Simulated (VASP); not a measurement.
TaSi2:

```
Ta Si
1.0
     4.78379    0.00000    0.00000
    -2.39190    4.14288    0.00000
     0.00000    0.00000    6.55281
Ta Si
3 6
Direct
  0.00000 0.50000 0.33333
  0.50000 0.50000 0.66667
  0.50000 0.00000 0.00000
  0.84161 0.68322 0.00000
  0.15839 0.84161 0.66667
  0.68322 0.84161 0.33333
  0.15839 0.31678 0.00000
  0.84161 0.15839 0.66667
  0.31678 0.15839 0.33333
```

```yaml
Program: VASP 6.6.1
Task: relaxation of cell and atoms
Functional: LDA
Potentials_or_basis: VASP PAW LDA potentials, release 64 (Ta_pv, Si)
Cutoff: 500 eV
k_mesh: 9 × 9 × 6
Occupations: gaussian, width 0.1 eV
Spin: no spin polarisation
```

At the start: pressure -4.5 GPa; volume 14.43 Å³/atom.

How do energy, volume and symmetry change on relaxing?

Over 10 steps the energy falls by 5.2 meV/atom and the volume is 14.09 Å³/atom (-2.4 %); space group P6_422 (No. 181, to 0.1 Å) before and after.

The path:
```csv
step,energy change (eV),largest force (eV/Å),pressure (GPa),volume (Å³)
1,0.0000,0.0844,-4.51,129.87
2,0.0611,0.0395,7.92,122.37
3,-0.0443,0.0678,0.03,126.86
4,-0.0443,0.0675,0.12,126.80
5,-0.0465,0.0414,0.07,126.75
6,-0.0465,0.0415,0.07,126.75
7,-0.0469,0.0100,-0.08,126.85
8,-0.0469,0.0044,-0.10,126.87
9,-0.0469,0.0038,0.12,126.73
10,-0.0469,0.0007,0.00,126.81
```

Final structure:
```yaml
crystal:
  lattice:
    - [4.73750, 0.00000, 0.00000]
    - [-2.36875, 4.10279, 0.00000]
    - [0.00000, 0.00000, 6.52401]
  atoms:
    - { symbol: Ta, position: [0.00000, 0.50000, 0.33333] }
    - { symbol: Ta, position: [0.50000, 0.50000, 0.66667] }
    - { symbol: Ta, position: [0.50000, 0.00000, 0.00000] }
    - { symbol: Si, position: [0.84072, 0.68144, 0.00000] }
    - { symbol: Si, position: [0.15928, 0.84072, 0.66667] }
    - { symbol: Si, position: [0.68144, 0.84072, 0.33333] }
    - { symbol: Si, position: [0.15928, 0.31856, 0.00000] }
    - { symbol: Si, position: [0.84072, 0.15928, 0.66667] }
    - { symbol: Si, position: [0.31856, 0.15928, 0.33333] }
```

Caveat: an odd number of electrons without spin polarisation forces a metal; a magnetic or distorted state may lie lower.

Cost: the LDA cell relaxation behind this (9 atoms in its input) needed 23 min (wall time) on one MPI rank of virtual AMD Turin. Command: `mpirun -np 1 vasp_std > vasp.out`. The host was shared with other jobs, which can slow a run.
